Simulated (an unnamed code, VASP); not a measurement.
## One calculation of Si, two programs

The input POSCAR:

```
Si
1.0
    3.7240511167      0.0000000000      0.0000000000
   -1.8620255583      3.2251228720      0.0000000000
    0.0000000000      0.0000000000      6.3412386841
Si
4
Direct
    0.3333333333      0.6666666667      0.0651655269
    0.6666666667      0.3333333333      0.5651655269
    0.3333333333      0.6666666667      0.4348344731
    0.6666666667      0.3333333333      0.9348344731
```

File INCAR.step1:

```
PREC = Accurate ; ENCUT = 520
ISMEAR = 0 ; SIGMA = 0.01
LREAL = F ; LASPH = T
NELM = 100 ; NBANDS = 16
GGA = PE ; ALGO = Normal
EDIFF = 1E-4 ; LWAVE = T
LCHARG = F
```

The input INCAR.step2:

```
PREC = Accurate ; ENCUT = 520
EDIFF = 1E-6 ; ISMEAR = 0
SIGMA = 0.01 ; LREAL = F
LASPH = T ; NELM = 100
ALGO = Normal ; ISIF = 2
LWAVE = F ; LCHARG = F
METAGGA = R2SCAN ; LMIXTAU = T
NBANDS = 16 ; ISTART = 1
```

The input KPOINTS:

```
regular mesh
0
Gamma
  12 12 4
```

Input for the unnamed code:

```yaml
crystal:
  lattice:
    - [3.7240511167, 0.0, 0.0]
    - [-1.8620255583, 3.225122872, 0.0]
    - [0.0, 0.0, 6.3412386841]
  atoms:
    - { symbol: Si, position: [0.3333333333, 0.6666666667, 0.0651655269] }
    - { symbol: Si, position: [0.6666666667, 0.3333333333, 0.5651655269] }
    - { symbol: Si, position: [0.3333333333, 0.6666666667, 0.4348344731] }
    - { symbol: Si, position: [0.6666666667, 0.3333333333, 0.9348344731] }
kpoints:
  mp_grid: { grid: [12, 12, 4] }
  band_path:
    path:
      - [0.0, 0.0, 0.0]
      - [0.5, 0.0, 0.0]
      - [0.3333333333, 0.3333333333, 0.0]
      - [0.0, 0.0, 0.5]
      - [0.5, 0.0, 0.5]
      - [0.3333333333, 0.3333333333, 0.5]
      - [0.0, 0.5, 0.0]
    npoints: 1
hamiltonian:
  xc: r2scan
scf:
  occupations: { method: fixed }
  n_extra_bands: 5
output:
  forces: true
  stress: true
  eigenvalues: true
```

Change from the starting cell: biaxial_xy strain -2.8%.

Alike in both runs: task single point; functional r2SCAN; k mesh 12 × 12 × 4; no spin polarisation.

|  | VASP | unnamed code |
| --- | --- | --- |
| version | VASP 6.6.1 | unnamed code |
| potentials or method | VASP PAW PBE potentials, release 64 (Si) | plane waves, PAW |
| plane-wave cutoff (eV) | 520 | 500 |
| occupations | gaussian, width 0.01 eV | fixed |
| valence electrons in the cell | 16 | 16 |

The unnamed code gave:

```
gap on the k mesh at the Fermi level (eV)                     : 0.55
pressure (GPa)                                                : 6.1
traceless stress, the component that is largest in VASP (GPa) : -3.62
rms of the force components (eV/Å)                            : 0.001
```

Task: Which values does VASP return?

Result: gap on the k mesh at the Fermi level (eV): 0.57; pressure (GPa): 5.9; traceless stress, the component that is largest in VASP (GPa): -3.67; rms of the force components (eV/Å): 0.003.

VASP's potentials were made for PBE, not for r2SCAN. Atom by atom the forces differ by 0.002 eV/Å (rms over components).

Cost of the runs:

- unnamed code: 2.8 s of wall time on 4 threads of an Arm Neoverse V1, started by `dft run input.yaml --threads 4 --pin off --max-ram 4608MiB --backend cpu --events-out ev --progress --plain --runs-dir out`.

Each run was timed once on a shared host, so it is rough. A run may also have computed things that aren't shown. The unnamed code was a development build. These times show the scale of the cost.
